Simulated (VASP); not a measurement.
Runs of VASP 6.6.1 on Yb. The structure is that of space group Pm-3m (No. 221), or close to it. The cells are those of the table. This isn't the form of Yb at room conditions, which is fcc.

| task | cell | gap on the mesh (eV) | pressure (GPa) |
| --- | --- | --- | --- |
| single point | a = 3.365 Å, 1 atom | none | (a) |
| single point | a = 3.454 Å, 1 atom | none | (b) |
| single point | a = 3.319 Å, 1 atom | none | 0.6 |
| electric field gradients | a = 3.365 Å, 1 atom | none | -0.1 |
| single point | a = 3.410 Å, 1 atom | none | -0.1 |
| single point | a = 3.388 Å, 1 atom | none | -0.2 |
| electric field gradients | a = 3.454 Å, 1 atom | none | -0.8 |

Alike in all rows: level PBE; potentials or basis VASP PAW PBE potentials, release 64 (Yb); no spin polarisation; k mesh 10 × 10 × 10; cutoff (eV) 520; smearing fermi-dirac 0.05 eV.

Question: Estimate the missing entries.

Answer: (a) 0.1; (b) -0.4.

Caveats: spin-orbit coupling is left out, which moves the levels of the heavy elements.

A k mesh can miss the band edges, and the runs leave out spin-orbit coupling on Yb.

A gap of «none» marks levels without a gap at the run's occupations.

Time and hardware: 7 timed runs behind this took 4.9 to 5.5 min of wall time each (median 5.3 min), on one MPI rank of Intel Xeon 8259CL. Launch command: `mpirun -np 1 vasp_std > vasp.out`. The hosts were shared, so the times are rough.
